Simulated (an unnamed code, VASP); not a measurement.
**Two plane-wave programs on Sn3Pt**

```
CELL_PARAMETERS angstrom
4.48599 0.00000 0.00000
0.00000 4.48599 0.00000
0.00000 0.00000 4.48599
ATOMIC_POSITIONS crystal
Sn 0.00000 0.50000 0.50000
Sn 0.50000 0.00000 0.50000
Sn 0.50000 0.50000 0.00000
Pt 0.00000 0.00000 0.00000
```

Alike in both runs: task relaxation of cell and atoms; functional PBE; k mesh 10 × 10 × 10; occupations gaussian, width 0.1 eV; no spin polarisation.

|  | VASP | unnamed code |
| --- | --- | --- |
| version | VASP 6.6.1 | unnamed code |
| potentials or method | VASP PAW PBE potentials, release 64 (Sn_d, Pt) | scalar-relativistic, plane waves, PAW |
| plane-wave cutoff (eV) | 600 | 420 |
| valence electrons in the cell | 52 | 60 |

VASP gave:

| Quantity | Value |
| --- | --- |
| gap on the k mesh at the Fermi level, each at its own relaxed structure (eV) | none |
| relaxed volume (Å³/atom) | 23.32 |
| relaxed length of the cell vector where the two differ most in proportion (Å) | 4.535 |

**Question.** What did the unnamed code give for the same quantities?

**Answer.** gap on the k mesh at the Fermi level, each at its own relaxed structure (eV): none; relaxed volume (Å³/atom): 23.33; relaxed length of the cell vector where the two differ most in proportion (Å): 4.536.

A gap of «none» marks a metal or a gap that the smearing closes. VASP's potentials hold 52 valence electrons a cell and the unnamed code's 60, so a difference there can come from the potentials and not from the codes.

Spin-orbit coupling is off throughout.

Run times:

|  | VASP | unnamed code |
| --- | --- | --- |
| wall time | not given | 62 s |
| run on | 1 core | 1 thread |
| processor | Intel Xeon 6975P-C (Granite Rapids) | Intel Xeon Platinum 8259CL (Skylake/Cascade Lake) |
| launch command | `mpirun -np 1 vasp_std > vasp.out` | `dft run input.yaml --threads 1 --pin off --max-ram 2560MiB --backend cpu --events-out ev --progress --plain --runs-dir out` |

Each run was timed once on a shared host, so it is rough. The unnamed code's time covers its whole relaxation, of 5 steps. The unnamed code was a development build. These times show the scale of the cost.
